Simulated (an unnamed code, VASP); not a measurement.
# Rh: VASP beside the unnamed code

```
CELL_PARAMETERS angstrom
0.00000 1.94909 1.80647
1.94909 0.00000 1.80647
1.94909 1.94909 0.00000
ATOMIC_POSITIONS crystal
Rh 0.00000 0.00000 0.00000
```

Change from the starting cell: strain +0.025 along x and y, -0.050 along z, atoms carried along.

Alike in both runs: task single point; functional PBEsol; k mesh 22 × 22 × 22; occupations gaussian, width 0.15 eV; no spin polarisation.

```csv
,VASP,unnamed code
version,VASP 6.6.1,unnamed code
potentials or method,"VASP PAW PBE potentials, release 64 (Rh_pv)","scalar-relativistic, plane waves, PAW"
plane-wave cutoff (eV),520,420
valence electrons in the cell,15,17
```

```tsv
	VASP	unnamed code	unnamed code less VASP
gap on the k mesh at the Fermi level (eV)	none	none	-
pressure (GPa)	-3.8	-3.7	+0.07
traceless stress, the component that is largest in VASP (GPa)	11.43	11.45	+0.024
```

VASP's potentials were made for PBE, not for PBEsol. A gap of «none» marks a metal or a gap that the smearing closes. VASP's potentials hold 15 valence electrons a cell and the unnamed code's 17, so a difference there can come from the potentials and not from the codes.

Time and hardware:

|  | VASP | unnamed code |
| --- | --- | --- |
| wall time | not given | 8.1 s |
| run on | 1 core | 1 thread |
| processor | Intel Xeon Platinum 8375C (Ice Lake) | Intel Xeon Platinum 8488C (Sapphire Rapids) |
| launch command | `mpirun -np 1 vasp_std > vasp.out` | `dft run input.yaml --threads 1 --pin off --max-ram 2560MiB --backend cpu --events-out ev --progress --plain --runs-dir out` |

Each time is that of a single run on a shared host, so it is rough. A run may also have computed things that aren't shown. The unnamed code was a development build.
